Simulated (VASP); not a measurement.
MgO:

```xyz
4
Lattice="2.9231 0.0000 0.0000 -1.4615 2.5314 0.0000 0.0000 0.0000 5.0921" Properties=species:S:1:pos:R:3 pbc="T T T"
Mg    0.0000    0.0000    0.0000
Mg    0.0000    0.0000    2.5461
O     0.0000    1.6876    1.2730
O     1.4615    0.8438    3.8191
```

Base run:

```yaml
Program: VASP 6.6.1
Functional: PBE
Potentials_or_basis: VASP PAW PBE potentials, release 64 (Mg, O)
Cutoff: 600 eV
k_mesh: 6 × 6 × 4
Occupations: gaussian, width 0.01 eV
Spin: no spin polarisation
```

Its results: band gap on the k mesh 4.46 eV, direct; pressure 4.7 GPa.

Task: The run is repeated on the same cell with these changes: functional from PBE to r2SCAN; cutoff from 600 eV to 660 eV; k mesh from 6 × 6 × 4 to 6 × 6 × 2. What comes out?

Result: Band gap on the k mesh 5.32 eV, direct; pressure -1.3 GPa.

Several settings changed at once, so the effect can't be laid on one alone.

Caveats: some runs use coarse meshes; the PAW data sets were made with another functional, which shifts forces and pressure a little (some runs).

Wall times with 4 atoms in the input: PBE single point, 14 s; r2SCAN single point, 75 s. They ran on one MPI rank of Intel Xeon 8259CL. Launch command: `mpirun -np 1 vasp_std > vasp.out`. Each time covers all that its run computed. The hosts were shared with other jobs, which can slow a run.
